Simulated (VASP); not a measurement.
Runs of VASP 6.6.1 on WSe2. The structure is that of space group P-3m1 (No. 164), or close to it. The cells are those of the table. 

```csv
task,level,potentials or basis,cell,k mesh,cutoff (eV),gap on the mesh (eV),largest force (eV/Å)
single point,LDA,"VASP PAW LDA potentials, release 64 (W_sv, Se)","a = 3.198, b = 3.198, c = 30.722 Å, angles 90.0, 90.0, 120.0°, 3 atoms",12 × 12 × 1,520,none,0.10
single point,PBE,"VASP PAW PBE potentials, release 64 (W_sv, Se)","a = 3.291, b = 3.291, c = 30.722 Å, angles 90.0, 90.0, 120.0°, 3 atoms",6 × 6 × 1,520,none,0.04
single point,LDA,"VASP PAW LDA potentials, release 64 (W_sv, Se)","a = 3.328, b = 3.328, c = 30.722 Å, angles 90.0, 90.0, 120.0°, 3 atoms",12 × 12 × 1,520,none,(b)
single point,PBEsol,"VASP PAW PBE potentials, release 64 (W_sv, Se)","a = 3.224, b = 3.224, c = 30.722 Å, angles 90.0, 90.0, 120.0°, 3 atoms",12 × 12 × 1,520,none,(a)
relaxation of cell and atoms,PBE,"VASP PAW PBE potentials, release 64 (W_sv, Se)","relaxed from a = 4.259, b = 4.259, c = 18.000 Å, angles 90.0, 90.0, 120.0°, 3 atoms",6 × 6 × 1,600,none,-
single point,PBE,"VASP PAW PBE potentials, release 64 (W_sv, Se)","a = 3.328, b = 3.328, c = 30.722 Å, angles 90.0, 90.0, 120.0°, 3 atoms",12 × 12 × 1,520,none,0.43
```

Alike in all rows: no spin polarisation; smearing fermi-dirac 0.02 eV.

Task: Fill in the values left out.

Result: (a) 0.05; (b) 0.20.

Caveats: some runs use coarse meshes; spin-orbit coupling is left out, which moves the levels of the heavy elements; the PAW data sets were made with another functional, which shifts forces and pressure a little (some runs).

A k mesh can miss the band edges, and the runs leave out spin-orbit coupling on Se, W.

A gap of «none» marks levels without a gap at the run's occupations.

Wall-clock times with 3 atoms in the input: PBEsol single point, 1.8 min; PBE single point (2 runs), 57 s to 3.1 min each; LDA single point (2 runs), 1.8 to 2.6 min each; PBE cell relaxation, 8.9 min. They ran on one MPI rank of Intel Xeon 6975P-C (Granite Rapids). Launch command: `mpirun -np 1 vasp_std > vasp.out`. Each time covers all that its run computed. The hosts were shared with other jobs.
